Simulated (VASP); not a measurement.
# P2W3 (an interface model) in VASP: single point with PBEsol+D3(BJ)

Aim: the single point of P2W3 (an interface model) with PBEsol+D3(BJ).

Program: VASP 6.6.1. These are calculated values, not measurements. Logs are shortened: lines on timing, memory, paths and dates and some standing lists are left out, and cuts for length are marked.

**1. The cell of the first run**

The cell holds layers of an interface, 10 atoms: a = 3.181 Å, b = 4.434 Å, c = 23.426 Å, α = 90.00°, β = 90.00°, γ = 90.00°.

**2. Single point, PBEsol+D3(BJ)**

Input file INCAR:

```
SYSTEM = P2W3
PREC     = Accurate       ! precision mode
ENCUT    = 400            ! plane-wave cutoff, eV
EDIFF    = 1E-6           ! SCF threshold, eV
ISMEAR   = 1              ! smearing method
SIGMA    = 0.1            ! smearing width, eV
LREAL    = .False.        ! projectors in reciprocal space
LASPH    = .True.         ! aspherical terms in the spheres
NELM     = 120            ! most SCF steps
ALGO     = Normal         ! electronic algorithm
ISIF     = 2              ! what is computed and relaxed
LWAVE    = .False.        ! write WAVECAR
LCHARG   = .True.         ! write CHGCAR
LDIPOL   = .True.       
IDIPOL   = 3            
DIPOL    = 0.5 0.5 0.487
GGA      = PS             ! functional
IVDW     = 12             ! dispersion correction
LELF     = .True.         ! ELF
LVHAR    = .True.       
LVACPOTAV= .True.       
NBANDS   = 63             ! bands
GGA_COMPAT= .False.      
NELMDL   = -8
```

Input file KPOINTS:

```
regular mesh
0
Gamma
  10 8 1
  0 0 0
```

Input file POSCAR:

```
P2W3
1.0
    3.1806759268      0.0000000000      0.0000000000
    0.0000000000      4.4336694738      0.0000000000
    0.0000000000      0.0000000000     23.4263282434
W P
6 4
Direct
    0.0000000000      0.0000000000      0.2988090975
    0.5000000000      0.5000000000      0.2988090975
    0.5000000000      0.9994920477      0.3900323733
    1.0000000000      0.5005079523      0.3900323733
    0.0000000000      1.0047529861      0.4833139120
    0.5000000000      0.4952470139      0.4833139120
    0.5000000000      0.5838374806      0.5858554617
    0.0000000000      0.9161625194      0.5858554617
    0.0000000000      0.0828451818      0.6772442949
    0.5000000000      0.4171548182      0.6772442949
```

Potentials or basis: VASP PAW PBE potentials, release 64 (W_sv, P).

The run is started by

```
> cat potpaw_PBE.64/W_sv/POTCAR potpaw_PBE.64/P/POTCAR > POTCAR
> mpirun -np 1 vasp_std > vasp.out
```

OUTCAR:

```text
SYSTEM = P2W3
   PREC = Accurate
   ENCUT = 400
   EDIFF = 1E-6
   ISMEAR = 1
   LREAL = .False.
   LASPH = .True.
   NELM = 120
   ISIF = 2
   GGA = PS
   IVDW = 12
   NELMDL = -8
 IVDW          = 12

 ion  position               nearest neighbor table
   1  0.000  0.000  0.299-   3 2.66   3 2.66   2 2.73   2 2.73   2 2.73   2 2.73   4 3.08   4 3.08

   2  0.500  0.500  0.299-   4 2.66   4 2.66   1 2.73   1 2.73   1 2.73   1 2.73   3 3.08   3 3.08

   3  0.500  0.999  0.390-   1 2.66   1 2.66   5 2.70   5 2.70   4 2.72   4 2.72   4 2.73   4 2.73
                             2 3.08   2 3.08   6 3.10   6 3.13
   4  0.000  0.501  0.390-   2 2.66   2 2.66   6 2.70   6 2.70   3 2.72   3 2.72   3 2.73   3 2.73
                             1 3.08   1 3.08   5 3.10   5 3.13
   5  0.000  0.005  0.483-   8 2.43   6 2.69   6 2.69   3 2.70   3 2.70   6 2.76   6 2.76   4 3.10
                             4 3.13
   6  0.500  0.495  0.483-   7 2.43   5 2.69   5 2.69   4 2.70   4 2.70   5 2.76   5 2.76   3 3.10
                             3 3.13
   7  0.500  0.584  0.586-   8 2.17   8 2.17  10 2.26   6 2.43
   8  0.000  0.916  0.586-   7 2.17   7 2.17   9 2.26   5 2.43
   9  0.000  0.083  0.677-  10 2.17  10 2.17   8 2.26
  10  0.500  0.417  0.677-   9 2.17   9 2.17   7 2.26

  LATTYP: Found a simple orthorhombic cell.
 ALAT       =     3.1806759268
 B/A-ratio  =     1.3939393940
 C/A-ratio  =     7.3652043724

  Lattice vectors:

 A1 = (   3.1806759268,   0.0000000000,   0.0000000000)
 A2 = (   0.0000000000,   4.4336694738,   0.0000000000)
 A3 = (   0.0000000000,   0.0000000000,  23.4263282434)

Analysis of symmetry for initial positions (statically):
=====================================================================
 Subroutine PRICEL returns:
 Original cell was already a primitive cell.

 Routine SETGRP: Setting up the symmetry group for a
 simple orthorhombic supercell.

 Subroutine GETGRP returns: Found  4 space group operations
 (whereof  2 operations were pure point group operations)
 out of a pool of  8 trial point group operations.

The static configuration has the point symmetry C_1h.
 The point group associated with its full space group is C_2v.

Analysis of symmetry for dynamics (positions and initial velocities):
=====================================================================
 Subroutine PRICEL returns:
 Original cell was already a primitive cell.

 Routine SETGRP: Setting up the symmetry group for a
 simple orthorhombic supercell.

 Subroutine GETGRP returns: Found  4 space group operations
 (whereof  2 operations were pure point group operations)
 out of a pool of  8 trial point group operations.

The dynamic configuration has the point symmetry C_1h.
 The point group associated with its full space group is C_2v.

 Subroutine INISYM returns: Found  4 space group operations
 (whereof  2 operations are pure point group operations),
 and found     1 'primitive' translations

----------------------------------------------------------------------------------------

                                     Primitive cell

  volume of cell :     330.3596

  direct lattice vectors                    reciprocal lattice vectors
     3.180675927  0.000000000  0.000000000     0.314398582  0.000000000  0.000000000
     0.000000000  4.433669474  0.000000000     0.000000000  0.225546809  0.000000000
     0.000000000  0.000000000 23.426328243     0.000000000  0.000000000  0.042687014

  length of vectors
     3.180675927  4.433669474 23.426328243     0.314398582  0.225546809  0.042687014

  position of ions in fractional coordinates (direct lattice)
     0.000000000  0.000000000  0.298809097
     0.500000000  0.500000000  0.298809097
     0.500000000  0.999492048  0.390032373
     0.000000000  0.500507952  0.390032373
     0.000000000  0.004752986  0.483313912
     0.500000000  0.495247014  0.483313912
     0.500000000  0.583837481  0.585855462
     0.000000000  0.916162519  0.585855462
     0.000000000  0.082845182  0.677244295
     0.500000000  0.417154818  0.677244295

  ion indices of the primitive-cell ions
   primitive index   ion index
                 1           1
                 2           2
                 3           3
                 4           4
                 5           5
                 6           6
                 7           7
                 8           8
                 9           9
                10          10

----------------------------------------------------------------------------------------

 KPOINTS: regular mesh

Automatic generation of k-mesh.
 Grid dimensions read from file:
 generate k-points for:   10    8    1

 Generating k-lattice:

  Cartesian coordinates                     Fractional coordinates (reciprocal lattice)
     0.031439858  0.000000000  0.000000000     0.100000000  0.000000000  0.000000000
     0.000000000  0.028193351  0.000000000     0.000000000  0.125000000  0.000000000
     0.000000000  0.000000000  0.042687014     0.000000000  0.000000000  1.000000000

  Length of vectors
     0.031439858  0.028193351  0.042687014

  Shift w.r.t. Gamma in fractional coordinates (k-lattice)
     0.000000000  0.000000000  0.000000000

 Subroutine IBZKPT returns following result:
 ===========================================

 Found     30 irreducible k-points:

 Following reciprocal coordinates:
            Coordinates               Weight
  0.000000  0.000000  0.000000      1.000000
  0.100000  0.000000  0.000000      2.000000
  0.200000  0.000000  0.000000      2.000000
  0.300000  0.000000  0.000000      2.000000
  0.400000  0.000000  0.000000      2.000000
  0.500000  0.000000  0.000000      1.000000
[... 16 lines left out ...]
  0.400000  0.375000  0.000000      4.000000
  0.500000  0.375000  0.000000      2.000000
 [... further k-points ...]
   k-points           NKPTS =     30   k-points in BZ     NKDIM =     30   number of bands    NBANDS=     63
   number of dos      NEDOS =    301   number of ions     NIONS =     10
   total plane-waves  NPLWV = 115200
   dimension x,y,z NGX =    24 NGY =   30 NGZ =  160
   dimension x,y,z NGXF=    48 NGYF=   60 NGZF=  320
   ions per type =               6   4
   NGX,Y,Z   is equivalent  to a cutoff of  12.54, 11.25, 11.35 a.u.
   NGXF,Y,Z  is equivalent  to a cutoff of  25.09, 22.50, 22.71 a.u.
 SYSTEM =  P2W3
   PREC   = accura    normal or accurate (medium, high low for compatibility)
   ISTART =      0    job   : 0-new  1-cont  2-samecut
   ICHARG =      2    charge: 1-file 2-atom 10-const
   ISPIN  =      1    spin polarized calculation?
   LNONCOLLINEAR =      F non collinear calculations
   LSORBIT =      F    spin-orbit coupling
   LASPH  =      T    aspherical Exc in radial PAW
   ENCUT  =  400.0 eV  29.40 Ry    5.42 a.u.   5.19  7.23 38.20*2*pi/ulx,y,z
   NELM   =    120;   NELMIN=  2; NELMDL= -8     # of ELM steps
   EDIFF  = 0.1E-05   stopping-criterion for ELM
   LREAL  =      F    real-space projection
   EDIFFG = 0.1E-04   stopping-criterion for IOM
   NSW    =      0    number of steps for IOM
   IBRION =     -1    ionic relax: 0-MD 1-quasi-New 2-CG
   NFREE  =      0    steps in history (QN), initial steepest desc. (CG)
   ISIF   =      2    stress and relaxation
   ISYM   =      2    0-nonsym 1-usesym 2-fastsym
   POTIM  = 0.5000    time-step for ionic-motion
   TEBEG  =    0.0;   TEEND  =   0.0 temperature during run
   PSTRESS=    0.0 pullay stress
   NELECT =     104.0000    total number of electrons
   NUPDOWN=      -1.0000    fix difference up-down
   EMIN   =  10.00;   EMAX   =-10.00  energy-range for DOS
   EFERMI =   0.00;   METHOD = LEGACY
   ISMEAR =     1;   SIGMA  =   0.10  broadening in eV -4-tet -1-fermi 0-gaus
   EFERMI_NEDOS =   21; number of points for ismear=-14 and -15
   IALGO  =     38    algorithm
   IMIX   =      4    mixing-type and parameters
     AMIX     =   0.40;   BMIX     =  1.00
     AMIX_MAG =   1.60;   BMIX_MAG =  1.00
  volume/ion in A,a.u.               =      33.04       222.94
  Fermi-wavevector in a.u.,A,eV,Ry     =   1.113671  2.104533 16.874808  1.240263
  Thomas-Fermi vector in A             =   2.250258
   LORBIT       =      0    0 simple, 1 ext, 2 COOP (PROOUT), +10 PAW based schemes
   GGA     = PS    functional components
   LHFCALC =     F    Hartree Fock is set to
   AEXX    =    0.0000 exact exchange contribution
   IVDW    =    12    specifies the selected vdW correction
   LEPSILON=     F    determine dielectric tensor
   LRPA    =     F    only Hartree local field effects (RPA)
 non-spin polarized calculation
 Methfessel and Paxton  Order N= 1 SIGMA  =   0.10
  energy-cutoff  :      400.00
  volume of cell :      330.36
 maximum number of plane-waves:      6050
 NGX is ok and might be reduce to    24
   NGX = 11   NGY = 15   NGZ = 77

 dipolmoment           0.000000      0.000000      0.336475 electrons x Angstroem

 number of electron     103.9999990 magnetization

 dipolmoment           0.000000      0.000000     -0.033347 electrons x Angstroem

 Free energy of the ion-electron system (eV)
  ---------------------------------------------------
  ext. energy  EPLUGINS =         0.00000000
  ---------------------------------------------------
  free energy    TOTEN  =      -101.49219059 eV

  energy without entropy =     -101.48601059  energy(sigma->0) =     -101.49013059

 E-fermi :   2.4800     XC(G=0):  -6.7897

 val. band max:        2.4798635631   @ k =   0.4000   0.3750   0.0000
 cond. band min:       2.4876149763   @ k =   0.2000   0.1250   0.0000
 fundamental gap:      0.0077514132
 Fermi energy:         2.4799551576

 k-point     1 :       0.0000    0.0000    0.0000
  band No.  band energies     occupation
      1     -71.5455      2.00000
      2     -71.4255      2.00000
      3     -71.4071      2.00000
      4     -71.3184      2.00000
      5     -71.3099      2.00000
      6     -71.1974      2.00000
[... 1573 lines left out ...]
     62       5.1744      0.00000
     63       5.6687      0.00000

 [... further k-points ...]

------------------------ aborting loop because EDIFF is reached ----------------------------------------

 Edisp (eV)   -4.39855

 E8    (eV) :    -3.1133

  FORCE on cell =-STRESS in cart. coord.  units (eV):
  Direction    XX          YY          ZZ          XY          YZ          ZX
  --------------------------------------------------------------------------------------
  -------------------------------------------------------------------------------------
  Total      -7.62809    -4.73675     0.35608     0.00000     0.00000     0.00000
  in kB     -36.99470   -22.97227     1.72691     0.00000     0.00000     0.00000
  external pressure =      -19.41 kB  Pullay stress =        0.00 kB

 VOLUME and BASIS-vectors are now :
 -----------------------------------------------------------------------------
  energy-cutoff  :      400.00
  volume of cell :      330.36
      direct lattice vectors                 reciprocal lattice vectors
     3.180675927  0.000000000  0.000000000     0.314398582  0.000000000  0.000000000
     0.000000000  4.433669474  0.000000000     0.000000000  0.225546809  0.000000000
     0.000000000  0.000000000 23.426328243     0.000000000  0.000000000  0.042687014

 POSITION                                       TOTAL-FORCE (eV/Angst)
 -----------------------------------------------------------------------------------
      0.00000      0.00000      7.00000         0.000000      0.051547     -0.043270
      1.59034      2.21683      7.00000         0.000000     -0.051547     -0.043270
      1.59034      4.43142      9.13703         0.000000      0.002088      0.008429
      0.00000      2.21909      9.13703         0.000000     -0.002088      0.008429
      0.00000      0.02107     11.32227         0.000000     -0.004418      0.004763
      1.59034      2.19576     11.32227         0.000000      0.004418      0.004763
      1.59034      2.58854     13.72444         0.000000      0.029052      0.025578
      0.00000      4.06196     13.72444         0.000000     -0.029052      0.025578
      0.00000      0.36731     15.86535         0.000000      0.032511      0.004500
      1.59034      1.84953     15.86535         0.000000     -0.032511      0.004500
 -----------------------------------------------------------------------------------
    total drift:                                0.000000      0.000000      0.001159

  FREE ENERGIE OF THE ION-ELECTRON SYSTEM (eV)
  ---------------------------------------------------
  free  energy   TOTEN  =      -105.8907399027 eV

  energy  without entropy=     -105.8845599018  energy(sigma->0) =     -105.88867990

 vacuum level on the upper side and lower side of the slab         6.950         7.378
```

It took 21 min on 1 thread of AMD EPYC 7R13 (Zen 3), shared host; peak memory 0.48 GiB.

What came out:

| Item | Value |
| --- | --- |
| Free energy | -105.8907 eV |
| Largest force | 0.067 eV/Å |
| Band gap on the k mesh | zero (bands 52 and 53 overlap by 1.73 eV) |
| Dispersion energy per atom | -0.440 eV |

Forces on the atoms (eV/Å):
```
W    0.000  0.052 -0.043
W    0.000 -0.052 -0.043
W    0.000  0.002  0.008
W    0.000 -0.002  0.008
W    0.000 -0.004  0.005
W    0.000  0.004  0.005
P    0.000  0.029  0.026
P    0.000 -0.029  0.026
P    0.000  0.033  0.004
P    0.000 -0.033  0.004
```

Levels at points of the mesh, in eV from the Fermi level:
| k point | band 48 | band 49 | band 50 | band 51 | band 52 | band 53 | band 54 | band 55 | band 56 | band 57 |
| --- | --- | --- | --- | --- | --- | --- | --- | --- | --- | --- |
| (0.00, 0.00, 0.00) | -1.02 | -0.88 | -0.60 | -0.08 | 0.30 | 0.75 | 0.91 | 1.35 | 1.80 | 1.93 |
| (0.50, 0.00, 0.00) | -1.75 | -1.38 | -1.38 | -1.04 | -1.04 | -0.71 | -0.71 | 0.87 | 0.87 | 0.95 |
| (0.00, 0.50, 0.00) | -0.97 | -0.78 | -0.70 | -0.63 | -0.61 | 0.01 | 0.22 | 0.43 | 0.55 | 0.60 |
| (0.50, 0.50, 0.00) | -1.11 | -0.43 | -0.43 | 1.02 | 1.02 | 1.77 | 1.77 | 1.91 | 1.91 | 2.21 |

Caveat: the PAW data sets were made with another functional, which shifts forces and pressure a little; spin-orbit coupling is left out, which moves the levels of the heavy elements.
